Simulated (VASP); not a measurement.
Input of a VASP 6.6.1 run:

POSCAR

```
TiO2
1.0
   -1.8876819874      1.8876819874      4.7685283427
    1.8876819874     -1.8876819874      4.7685283427
    1.8876819874      1.8876819874     -4.7685283427
Ti O
2 4
Direct
    0.0000000000      0.0000000000      0.0000000000
    0.7500000000      0.2500000000      0.5000000000
    0.2079497060      0.2079497060      0.0000000000
    0.9579497060      0.4579497060      0.5000000000
    0.5420502940      0.0420502940      0.5000000000
    0.7920502940      0.7920502940      0.0000000000
```

The input INCAR.step1:

```
SYSTEM = TiO2
PREC = Accurate
ENCUT = 660
ISMEAR = 0
SIGMA = 0.02
LREAL = .False.
LASPH = .True.
NELM = 120
NBANDS = 33
GGA = PE
ALGO = Normal
EDIFF = 1E-5
LWAVE = .True.
LCHARG = .False.
GGA_COMPAT = .False.
```

Contents of INCAR.step2:

```
SYSTEM = TiO2
PREC = Accurate
ENCUT = 660
EDIFF = 1E-6
ISMEAR = 0
SIGMA = 0.02
LREAL = .False.
LASPH = .True.
NELM = 120
ALGO = Normal
ISIF = 2
LWAVE = .False.
LCHARG = .False.
METAGGA = R2SCAN
LMIXTAU = .True.
LUSE_VDW = .True.
IVDW_NL = 2
BPARAM = 11.95
CPARAM = 0.0093
NBANDS = 33
ISTART = 1
GGA_COMPAT = .False.
```

The input KPOINTS:

```
Automatic mesh
0
Gamma
  8 8 8
  0 0 0
```

Potentials or basis: VASP PAW PBE potentials, release 64 (Ti_sv, O).

Launch:

```bash
$ cat potpaw_PBE.64/Ti_sv/POTCAR potpaw_PBE.64/O/POTCAR > POTCAR
$ cp INCAR.step1 INCAR
$ mpirun -np 1 vasp_std > vasp.out
$ cp INCAR.step2 INCAR
$ mpirun -np 1 vasp_std > vasp.out
```

(1) What does it give for the pressure?

(2) Estimate the band gap on the k mesh.

(3) Estimate the largest force.

Results:

(1) 0.9 GPa.

(2) 2.58 eV (least direct gap 2.90 eV).

(3) 0.030 eV/Å.

Caveat: the PAW data sets were made with another functional, which shifts forces and pressure a little.

Timing: the VASP run behind this (6 atoms in its input) needed 48 min (wall time) on one MPI rank of AMD EPYC 9755. The host was shared with other jobs.
